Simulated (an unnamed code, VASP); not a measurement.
**Two plane-wave programs on RuS2**

Contents of INCAR:

```
SYSTEM = RuS2
  PREC = Accurate
  ENCUT = 500
  EDIFF = 1E-6
  ISMEAR = 0
  SIGMA = 0.05
  LREAL = .FALSE.
  LASPH = .TRUE.
  NELM = 200
  ALGO = Normal
  ISIF = 2
  LWAVE = .FALSE.
  LCHARG = .FALSE.
  ISPIN = 2
  MAGMOM = 0.58 0 0
  LORBIT = 11
  LMAXMIX = 4
  GGA = PE
  NBANDS = 24
  GGA_COMPAT = .FALSE.
```

File KPOINTS:

```
Automatic mesh
0
G
  12 12 8
  0 0 0
```

The input POSCAR:

```
RuS2
1.0
    3.4363295606      0.0000000000      0.0000000000
   -1.7181647803      2.9759486953      0.0000000000
    0.0000000000      0.0000000000      5.1593450393
Ru S
1 2
Direct
    0.0201616379      0.0403232758      0.0000000000
    0.3333333333      0.6666666667      0.2537758778
    0.6666666667      0.3333333333      0.7462241222
```

Input for the unnamed code:

```yaml
crystal:
  lattice:
    - [3.4363295606, 0.0, 0.0]
    - [-1.7181647803, 2.9759486953, 0.0]
    - [0.0, 0.0, 5.1593450393]
  atoms:
    - { symbol: Ru, position: [0.0201616379, 0.0403232758, 0.0], spin: 0.58 }
    - { symbol: S, position: [0.3333333333, 0.6666666667, 0.2537758778] }
    - { symbol: S, position: [0.6666666667, 0.3333333333, 0.7462241222] }
basis:
  ecutwfc: 420
  ecutrho_ratio: 4
kpoints:
  mp_grid: { grid: [12, 12, 8] }
hamiltonian:
  xc: pbe
scf:
  occupations: { method: gaussian, width: 0.05 }
  lower_state_search: "off"
output:
  forces: true
  stress: true
  eigenvalues: true
  populations: true
magnetization:
  spin_polarized: true
checkpoint:
  read: start.run
  write: ck
  compress: false
  write_wavefunctions: false
  write_every: 100000
```

Alike in both runs: task single point; functional PBE; k mesh 12 × 12 × 8; occupations gaussian, width 0.05 eV; collinear spin.

```csv
,VASP,unnamed code
version,VASP 6.6.1,unnamed code
potentials or method,"VASP PAW PBE potentials, release 64 (Ru_pv, S)","scalar-relativistic, plane waves, PAW"
plane-wave cutoff (eV),500,420
valence electrons in the cell,26,28
```

```tsv
	VASP	unnamed code	unnamed code less VASP
gap on the k mesh at the Fermi level (eV)	none	none	-
pressure (GPa)	0.6	0.8	+0.22
traceless stress, the component that is largest in VASP (GPa)	0.93	0.93	+0.006
rms of the force components (eV/Å)	0.343	0.347	+0.0039
net moment per atom (μB)	0.25	0.25	-0.002
size of the moment on the site where the two differ most (μB)	0.53	0.44	-0.087
```

Site moments also hang on the region over which each program counts them. Atom by atom the forces differ by 0.009 eV/Å (rms over components). A gap of «none» marks a metal or a gap that the smearing closes. With one functional, cell and mesh, what is left measures potentials, basis and numerics. VASP's potentials hold 26 valence electrons a cell and the unnamed code's 28, so a difference there can come from the potentials and not from the codes.

Time and hardware:

|  | unnamed code | VASP |
| --- | --- | --- |
| wall time | 34 s | not given |
| run on | 2 threads | 1 core |
| processor | Arm Neoverse V2 | virtual AMD Turin |
| launch command | `dft run input.yaml --threads 2 --pin off --max-ram 2662MiB --backend cpu --events-out ev --progress --plain --runs-dir out` | `mpirun -np 1 vasp_std > vasp.out` |

Each run was timed once on a host shared with other jobs, which can slow it. A run may also have computed things that aren't shown. The unnamed code was a development build. These times show the scale of the cost.
